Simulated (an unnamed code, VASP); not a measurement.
## Pt2C in VASP and in the unnamed code

Contents of INCAR:

```
SYSTEM = Pt2C
ALGO     = Normal         ! electronic algorithm
EDIFF    = 1E-7           ! SCF threshold, eV
EDIFFG   = -0.01          ! ionic threshold
ENCUT    = 600            ! plane-wave cutoff, eV
GGA      = PE             ! functional
GGA_COMPAT= .FALSE.      
IBRION   = 2              ! ionic algorithm
ISIF     = 3              ! what is computed and relaxed
ISMEAR   = 0              ! smearing method
LASPH    = .TRUE.         ! aspherical terms in the spheres
LCHARG   = .FALSE.        ! write CHGCAR
LREAL    = .FALSE.        ! projectors in reciprocal space
LWAVE    = .FALSE.        ! write WAVECAR
NELM     = 120            ! most SCF steps
NELMIN   = 4            
NSW      = 100            ! ionic steps
PREC     = Accurate       ! precision mode
SIGMA    = 0.1            ! smearing width, eV
```

Contents of KPOINTS:

```
k-points
0
G
  8 8 8
  0 0 0
```

Contents of POSCAR:

```
Pt2C
1.0
    0.0000000000      4.4403982249      4.4403982249
    4.4403982249      0.0000000000      4.4403982249
    4.4403982249      4.4403982249      0.0000000000
Pt C
4 2
Direct
    0.6250000000      0.6250000000      0.6250000000
    0.6250000000      0.6250000000      0.1250000000
    0.6250000000      0.1250000000      0.6250000000
    0.1250000000      0.6250000000      0.6250000000
    0.7500000000      0.7500000000      0.7500000000
    0.5000000000      0.5000000000      0.5000000000
```

Input for the unnamed code:

```yaml
crystal:
  lattice:
    - [0.0, 4.4403982249, 4.4403982249]
    - [4.4403982249, 0.0, 4.4403982249]
    - [4.4403982249, 4.4403982249, 0.0]
  atoms:
    - { symbol: Pt, position: [0.625, 0.625, 0.625] }
    - { symbol: Pt, position: [0.625, 0.625, 0.125] }
    - { symbol: Pt, position: [0.625, 0.125, 0.625] }
    - { symbol: Pt, position: [0.125, 0.625, 0.625] }
    - { symbol: C, position: [0.75, 0.75, 0.75] }
    - { symbol: C, position: [0.5, 0.5, 0.5] }
basis:
  ecutwfc: "36.7 Ry"
kpoints:
  mp_grid: { grid: [8, 8, 8] }
hamiltonian:
  xc: pbe
scf:
  occupations: { method: gaussian, width: 0.1 }
output:
  forces: true
  eigenvalues: true
  stress: true
relax:
  adjacent_minimum: "off"
  f_tol: 0.01
  max_steps: 80
  cell: { stress_tol: 0.05 }
```

Alike in both runs: task relaxation of cell and atoms; functional PBE; k mesh 8 × 8 × 8; occupations gaussian, width 0.1 eV; no spin polarisation.

|  | VASP | unnamed code |
| --- | --- | --- |
| version | VASP 6.6.1 | unnamed code |
| potentials or method | VASP PAW PBE potentials, release 64 (Pt, C) | scalar-relativistic, plane waves, PAW |
| plane-wave cutoff (eV) | 600 | 499 |
| valence electrons in the cell | 48 | 80 |

|  | VASP | unnamed code | unnamed code less VASP |
| --- | --- | --- | --- |
| gap on the k mesh at the Fermi level, each at its own relaxed structure (eV) | none | none | - |
| relaxed volume (Å³/atom) | 29.16 | 29.09 | -0.064 |
| relaxed length of the cell vector where the two differ most in proportion (Å) | 6.278 | 6.273 | -0.0046 |

A gap of «none» marks a metal or a gap that the smearing closes. VASP's potentials hold 48 valence electrons a cell and the unnamed code's 80, so a difference there can come from the potentials and not from the codes.

Spin-orbit coupling is off throughout.

Run times:

- unnamed code: 46 s of wall time on 1 thread of an Arm Neoverse V2, started by `dft run input.yaml --threads 1 --pin off --max-ram 2560MiB --backend cpu --events-out ev --progress --plain --runs-dir out`.

Each time is that of a single run on a host shared with other jobs, which can slow it. The unnamed code's time covers its whole relaxation, of 3 steps. The unnamed code was a development build.
